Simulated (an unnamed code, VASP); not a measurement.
**One calculation of NaI, two programs**

```xyz
2
Lattice="4.0622 0.0000 0.0000 0.0000 4.0622 0.0000 0.0000 0.0000 4.0622" Properties=species:S:1:pos:R:3 pbc="T T T"
Na    0.0000    0.0000    0.0000
I     2.0311    2.0311    2.0311
```

Alike in both runs: functional PBE; k mesh 8 × 8 × 8; occupations gaussian, width 0.02 eV; no spin polarisation.

The unnamed code relaxed the structure, and its values are those at the end. VASP's run is a single point on that final structure, the one shown.

|  | VASP | unnamed code |
| --- | --- | --- |
| version | VASP 6.6.1 | unnamed code |
| potentials or method | VASP PAW PBE potentials, release 64 (Na_pv, I) | scalar-relativistic, plane waves, PAW |
| plane-wave cutoff (eV) | 520 | 420 |
| valence electrons in the cell | 14 | 26 |

```tsv
	VASP	unnamed code	unnamed code less VASP
gap on the k mesh at the Fermi level (eV)	2.28	2.28	+0.003
least direct gap on the mesh (eV)	2.82	2.82	+0.004
pressure (GPa)	0.0	0.0	-0.01
```

VASP's potentials hold 14 valence electrons a cell and the unnamed code's 26, so a difference there can come from the potentials and not from the codes.

Neither program's run includes spin-orbit coupling.

How long it took:

|  | unnamed code | VASP |
| --- | --- | --- |
| wall time | 15 s | not given |
| run on | 1 thread | 1 core |
| processor | Intel Xeon Platinum 8259CL (Skylake/Cascade Lake) | Intel Xeon Platinum 8259CL (Skylake/Cascade Lake) |
| launch command | `dft run input.yaml --threads 1 --pin off --max-ram 2560MiB --backend cpu --events-out ev --progress --plain --runs-dir out` | `mpirun -np 1 vasp_std > vasp.out` |

Each run was timed once on a shared host, so it is rough. The unnamed code's time covers its whole relaxation, of 4 steps. The unnamed code was a development build.
